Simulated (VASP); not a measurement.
# InAs in VASP: a series of runs

The runs below take InAs through relaxation of the atoms, with PBEsol.

Program: VASP 6.6.1. These are calculated values, not measurements. Logs are shortened: lines on timing, memory, paths and dates and some standing lists are left out, and cuts for length are marked.

## Step 1: The cell of the first run

The cell holds a slab with vacuum, 8 atoms: a = 4.304 Å, b = 4.304 Å, c = 25.653 Å, α = 90.00°, β = 90.00°, γ = 90.00°.

## Step 2: Relaxation of the atoms, PBEsol

File INCAR:

```
ALGO = Normal
DIPOL = 0.5 0.5 0.500
EDIFF = 1E-7
EDIFFG = -0.02
ENCUT = 520
GGA = PS
IBRION = 2
IDIPOL = 3
ISIF = 2
ISMEAR = 0
KPAR = 4
LASPH = T
LCHARG = F
LDIPOL = T
LREAL = F
LWAVE = F
NELM = 100
NSW = 80
PREC = Accurate
SIGMA = 0.1
```

File KPOINTS:

```
k-points
0
Gamma
  8 8 1
```

File POSCAR:

```
InAs
1.0
    4.3044884346      0.0000000000      0.0000000000
    0.0000000000      4.3044884346      0.0000000000
    0.0000000000      0.0000000000     25.6530653659
As In
4 4
Direct
    0.0000000000      0.5000000000      0.2923627213
    0.5000000000      0.0000000000      0.4110125948
    0.0000000000      0.5000000000      0.5296624684
    0.5000000000      0.0000000000      0.6483123419
    0.5000000000      0.5000000000      0.3516876581
    0.0000000000      0.0000000000      0.4703375316
    0.5000000000      0.5000000000      0.5889874052
    0.0000000000      0.0000000000      0.7076372787
```

Potentials or basis: VASP PAW PBE potentials, release 64 (As, In_d).

On the command line:

```sh
$ cat potpaw_PBE.64/As/POTCAR potpaw_PBE.64/In_d/POTCAR > POTCAR
$ mpirun -np 4 vasp_std > vasp.out
```

OUTCAR:

```text
EDIFF = 1E-7
   EDIFFG = -0.02
   ENCUT = 520
   GGA = PS
   IBRION = 2
   ISIF = 2
   ISMEAR = 0
   LASPH = T
   LREAL = F
   NELM = 100
   NSW = 80
   PREC = Accurate

 ion  position               nearest neighbor table
   1  0.000  0.500  0.292-   5 2.64   5 2.64
   2  0.500  0.000  0.411-   5 2.64   5 2.64   6 2.64   6 2.64
   3  0.000  0.500  0.530-   6 2.64   6 2.64   7 2.64   7 2.64
   4  0.500  0.000  0.648-   7 2.64   7 2.64   8 2.64   8 2.64
   5  0.500  0.500  0.352-   2 2.64   2 2.64   1 2.64   1 2.64
   6  0.000  0.000  0.470-   3 2.64   3 2.64   2 2.64   2 2.64
   7  0.500  0.500  0.589-   4 2.64   4 2.64   3 2.64   3 2.64
   8  0.000  0.000  0.708-   4 2.64   4 2.64

  LATTYP: Found a simple tetragonal cell.
 ALAT       =     4.3044884346
 C/A-ratio  =     5.9596083845

  Lattice vectors:

 A1 = (   4.3044884346,   0.0000000000,   0.0000000000)
 A2 = (   0.0000000000,   4.3044884346,   0.0000000000)
 A3 = (   0.0000000000,   0.0000000000,  25.6530653659)

Analysis of symmetry for initial positions (statically):
=====================================================================
 Subroutine PRICEL returns:
 Original cell was already a primitive cell.

 Routine SETGRP: Setting up the symmetry group for a
 simple tetragonal supercell.

 Subroutine GETGRP returns: Found  4 space group operations
 (whereof  4 operations were pure point group operations)
 out of a pool of 16 trial point group operations.

The static configuration has the point symmetry C_2v.

Analysis of symmetry for dynamics (positions and initial velocities):
=====================================================================
 Subroutine PRICEL returns:
 Original cell was already a primitive cell.

 Routine SETGRP: Setting up the symmetry group for a
 simple tetragonal supercell.

 Subroutine GETGRP returns: Found  4 space group operations
 (whereof  4 operations were pure point group operations)
 out of a pool of 16 trial point group operations.

The dynamic configuration has the point symmetry C_2v.

 Subroutine INISYM returns: Found  4 space group operations
 (whereof  4 operations are pure point group operations),
 and found     1 'primitive' translations

----------------------------------------------------------------------------------------

                                     Primitive cell

  volume of cell :     475.3159

[... 126 lines left out ...]
   AEXX    =    0.0000 exact exchange contribution
   IVDW    =     0    specifies the selected vdW correction
   LEPSILON=     F    determine dielectric tensor
   LRPA    =     F    only Hartree local field effects (RPA)
 conjugate gradient relaxation of ions
 non-spin polarized calculation
 Gauss-broadening in eV      SIGMA  =   0.10
  energy-cutoff  :      520.00
  volume of cell :      475.32
 maximum number of plane-waves:     12896
   NGX = 17   NGY = 17   NGZ = 95

 dipolmoment           0.000000      0.000000      0.022801 electrons x Angstroem

--------------------------------------- Ionic step        1  -------------------------------------------

 number of electron      72.0000003 magnetization

 Free energy of the ion-electron system (eV)
  ---------------------------------------------------
  ext. energy  EPLUGINS =         0.00000000
  ---------------------------------------------------
  free energy    TOTEN  =       -30.65235471 eV

  energy without entropy =      -30.61526443  energy(sigma->0) =      -30.63380957

------------------------ aborting loop because EDIFF is reached ----------------------------------------

  FORCE on cell =-STRESS in cart. coord.  units (eV):
  Direction    XX          YY          ZZ          XY          YZ          ZX
  --------------------------------------------------------------------------------------
  -------------------------------------------------------------------------------------
  Total       -0.1697031     -0.9681839      1.0584936      0.0000000      0.0000000      0.0000000
  in kB       -0.5720290     -3.2635185      3.5679310      0.0000000      0.0000000      0.0000000
  external PRESSURE =      -0.0892055 kB  Pullay stress =       0.0000000 kB
[... 107 lines left out ...]
  FREE ENERGIE OF THE ION-ELECTRON SYSTEM (eV)
  ---------------------------------------------------
  free  energy   TOTEN  =       -30.6850461069 eV

  energy  without entropy=      -30.6505398597  energy(sigma->0) =      -30.66779298

[... ionic steps 4 to 9 ...]

--------------------------------------- Ionic step       10  -------------------------------------------

 number of electron      72.0000002 magnetization

------------------------ aborting loop because EDIFF is reached ----------------------------------------
[... 79 lines left out ...]
--------------------------------------- Ionic step       12  -------------------------------------------

 number of electron      72.0000002 magnetization

 dipolmoment           0.000000      0.000000     -0.133199 electrons x Angstroem

 Free energy of the ion-electron system (eV)
  ---------------------------------------------------
  ext. energy  EPLUGINS =         0.00000000
  ---------------------------------------------------
  free energy    TOTEN  =       -30.69201304 eV

  energy without entropy =      -30.65550555  energy(sigma->0) =      -30.67375929

 E-fermi :  -0.7224     XC(G=0):  -5.0251

 val. band max:       -0.7404711161   @ k =   0.2500   0.1250   0.0000
 cond. band min:      -0.7174537484   @ k =  -0.1250   0.2500   0.0000
 fundamental gap:      0.0230173677
 Fermi energy:        -0.7224433114

 k-point     1 :       0.0000    0.0000    0.0000
  band No.  band energies     occupation
      1     -15.1999      2.00000
      2     -15.0649      2.00000
      3     -15.0604      2.00000
      4     -15.0215      2.00000
      5     -14.9978      2.00000
      6     -14.9969      2.00000
[... 1093 lines left out ...]
     42       2.1522      0.00000
     43       3.3441      0.00000

 [... further k-points ...]

------------------------ aborting loop because EDIFF is reached ----------------------------------------

 vacuum level on the upper side and lower side of the slab       (xc-potential included)        -0.766         0.515

  FORCE on cell =-STRESS in cart. coord.  units (eV):
  Direction    XX          YY          ZZ          XY          YZ          ZX
  --------------------------------------------------------------------------------------
  -------------------------------------------------------------------------------------
  Total       -0.1768341     -1.8819859      0.0142272      0.0000000      0.0000000      0.0000000
  in kB       -0.5960659     -6.3437286      0.0479564      0.0000000      0.0000000      0.0000000
  external PRESSURE =      -2.2972794 kB  Pullay stress =       0.0000000 kB
[... 23 lines left out ...]
  FREE ENERGIE OF THE ION-ELECTRON SYSTEM (eV)
  ---------------------------------------------------
  free  energy   TOTEN  =       -30.6920130423 eV

  energy  without entropy=      -30.6555055465  energy(sigma->0) =      -30.67375929

 reached required accuracy - stopping structural energy minimisation

 vacuum level on the upper side and lower side of the slab         3.603         4.911
```

CONTCAR:

```text
InAs
   1.00000000000000
     4.3044884345999996    0.0000000000000000    0.0000000000000000
     0.0000000000000000    4.3044884345999996    0.0000000000000000
     0.0000000000000000    0.0000000000000000   25.6530653659000016
  As              In
     4     4
Direct
     0.0000000000000000    0.5000000000000000    0.2918747025069329
     0.5000000000000000    0.0000000000000000    0.4112008238725701
     0.0000000000000000    0.5000000000000000    0.5295215336536410
     0.5000000000000000    0.0000000000000000    0.6484180086629409
     0.5000000000000000    0.5000000000000000    0.3496074448825195
     0.0000000000000000    0.0000000000000000    0.4691719908935212
     0.5000000000000000    0.5000000000000000    0.5883660721545574
     0.0000000000000000    0.0000000000000000    0.7118394233733171

  0.00000000E+00  0.00000000E+00  0.00000000E+00
  0.00000000E+00  0.00000000E+00  0.00000000E+00
  0.00000000E+00  0.00000000E+00  0.00000000E+00
  0.00000000E+00  0.00000000E+00  0.00000000E+00
  0.00000000E+00  0.00000000E+00  0.00000000E+00
  0.00000000E+00  0.00000000E+00  0.00000000E+00
  0.00000000E+00  0.00000000E+00  0.00000000E+00
  0.00000000E+00  0.00000000E+00  0.00000000E+00
```

It took 39 min on 4 MPI ranks of Intel Xeon Platinum 8259CL at 2.50GHz (Skylake/Cascade Lake), shared host; peak memory 0.81 GiB.

What came out:

```yaml
Free_energy: -30.6920 eV
Energy_gained_by_relaxing: 5.0 meV/atom
Ionic_steps: 12
Largest_force_after_relaxing: 0.006 eV/Å
Band_gap_on_the_k_mesh: zero (bands 36 and 37 overlap by 0.52 eV)
```

Forces on the atoms (eV/Å):
```
As   0.000  0.000 -0.005
As   0.000  0.000  0.005
As   0.000  0.000  0.004
As   0.000  0.000  0.000
In   0.000  0.000 -0.003
In   0.000  0.000 -0.006
In   0.000  0.000 -0.001
In   0.000  0.000  0.006
```

The path:
| step | energy change (eV) | largest force (eV/Å) | pressure (GPa) |
| --- | --- | --- | --- |
| 1 | 0.0000 | 0.4698 | -0.01 |
| 2 | -0.0254 | 0.2958 | -0.04 |
| 3 | -0.0327 | 0.1456 | -0.05 |
| 4 | -0.0352 | 0.1065 | -0.07 |
| 5 | -0.0369 | 0.0900 | -0.10 |
| 6 | -0.0378 | 0.0543 | -0.12 |
| 7 | -0.0383 | 0.0540 | -0.15 |
| 8 | -0.0388 | 0.0366 | -0.16 |
| 9 | -0.0390 | 0.0306 | -0.18 |
| 10 | -0.0393 | 0.0281 | -0.19 |
| 11 | -0.0395 | 0.0250 | -0.21 |
| 12 | -0.0397 | 0.0060 | -0.23 |

Final structure:
```
CELL_PARAMETERS angstrom
4.30449 0.00000 0.00000
0.00000 4.30449 0.00000
0.00000 0.00000 25.65307
ATOMIC_POSITIONS crystal
As 0.00000 0.50000 0.29187
As 0.50000 0.00000 0.41120
As 0.00000 0.50000 0.52952
As 0.50000 0.00000 0.64842
In 0.50000 0.50000 0.34961
In 0.00000 0.00000 0.46917
In 0.50000 0.50000 0.58837
In 0.00000 0.00000 0.71184
```

Levels at points of the mesh, in eV from the Fermi level:
```tsv
k point	band 34	band 35	band 36	band 37	band 38	band 39
(0.00, 0.00, 0.00)	-0.52	-0.03	0.30	0.83	1.43	1.74
(0.50, 0.00, 0.00)	-0.91	-0.65	-0.31	0.98	1.28	1.91
(0.00, 0.50, 0.00)	-0.77	-0.46	-0.37	0.03	0.46	2.06
(0.50, 0.50, 0.00)	-2.03	-0.75	-0.57	-0.11	0.44	2.12
```

Caveat: the PAW data sets were made with another functional, which shifts forces and pressure a little; spin-orbit coupling is left out, which moves the levels of the heavy elements.

## Step 3: Relaxation of the atoms, PBEsol

File INCAR:

```
PREC = Accurate ; ENCUT = 520
EDIFF = 1E-6 ; ISMEAR = 0
SIGMA = 0.1 ; LREAL = F
LASPH = T ; NELM = 100
ALGO = Normal ; ISIF = 2
LWAVE = F ; LCHARG = F
LDIPOL = T ; IDIPOL = 3
DIPOL = 0.5 0.5 0.500 ; GGA = PS
IBRION = 2 ; NSW = 90
EDIFFG = -0.03 ; KPAR = 2
```

File KPOINTS:

```
Automatic mesh
0
Gamma
  7 7 1
```

File POSCAR:

```
InAs
1.0
    4.3044884355      0.0000000000      0.0000000000
    0.0000000000      4.3044884355      0.0000000000
    0.0000000000      0.0000000000     24.6093324058
As In
3 3
Selective dynamics
Direct
    0.0000000000      0.5000000000      0.3453974232  F F F
    0.5000000000      0.0000000000      0.4690794846  F F F
    0.0000000000      0.5000000000      0.5927615461  T T T
    0.5000000000      0.5000000000      0.4072384539  F F F
    0.0000000000      0.0000000000      0.5309205154  T T T
    0.5000000000      0.5000000000      0.6546025768  T T T
```

Potentials or basis: VASP PAW PBE potentials, release 64 (As, In_d).

On the command line:

```sh
$ cat potpaw_PBE.64/As/POTCAR potpaw_PBE.64/In_d/POTCAR > POTCAR
$ mpirun -np 2 vasp_std > vasp.out
```

Run time: 5.2 min. Hardware: 2 MPI ranks of Intel Xeon 6975P-C (Granite Rapids), shared host; peak memory 0.57 GiB.

It converged, with:

```yaml
Free_energy: -22.2534 eV
Energy_gained_by_relaxing: 2.7 meV/atom
Ionic_steps: 6
Band_gap_on_the_k_mesh: zero (bands 27 and 28 overlap by 0.50 eV)
```

The path:
```csv
step,energy change (eV),largest force on free atoms (eV/Å),pressure (GPa)
1,0.0000,0.4097,-0.07
2,-0.0098,0.2341,-0.09
3,-0.0158,0.0593,-0.13
4,-0.0158,0.0537,-0.13
5,-0.0162,0.0363,-0.14
6,-0.0163,0.0244,-0.14
```

Final structure:
```cif
data_structure
_symmetry_space_group_name_H-M 'P 1'
_symmetry_Int_Tables_number 1
_cell_length_a 4.3045
_cell_length_b 4.3045
_cell_length_c 24.6093
_cell_angle_alpha 90.000
_cell_angle_beta 90.000
_cell_angle_gamma 90.000
_cell_volume 455.98
loop_
_atom_site_label
_atom_site_type_symbol
_atom_site_fract_x
_atom_site_fract_y
_atom_site_fract_z
_atom_site_occupancy
As1 As 0.00000 0.50000 0.34540 1
As2 As 0.50000 0.00000 0.46908 1
As3 As 0.00000 0.50000 0.59234 1
In1 In 0.50000 0.50000 0.40724 1
In2 In 0.00000 0.00000 0.52898 1
In3 In 0.50000 0.50000 0.65641 1
```

Levels at points of the mesh, in eV from the Fermi level:
```
           k point  band 24  band 25  band 26  band 27  band 28  band 29  band 30  band 31
(0.00, 0.00, 0.00)    -1.00    -0.89    -0.05     0.37     0.83     1.58     2.05     2.18
```

Caveat: the PAW data sets were made with another functional, which shifts forces and pressure a little; spin-orbit coupling is left out, which moves the levels of the heavy elements.

The gap in the log of VASP goes by the Fermi energy; the results here count the filled bands.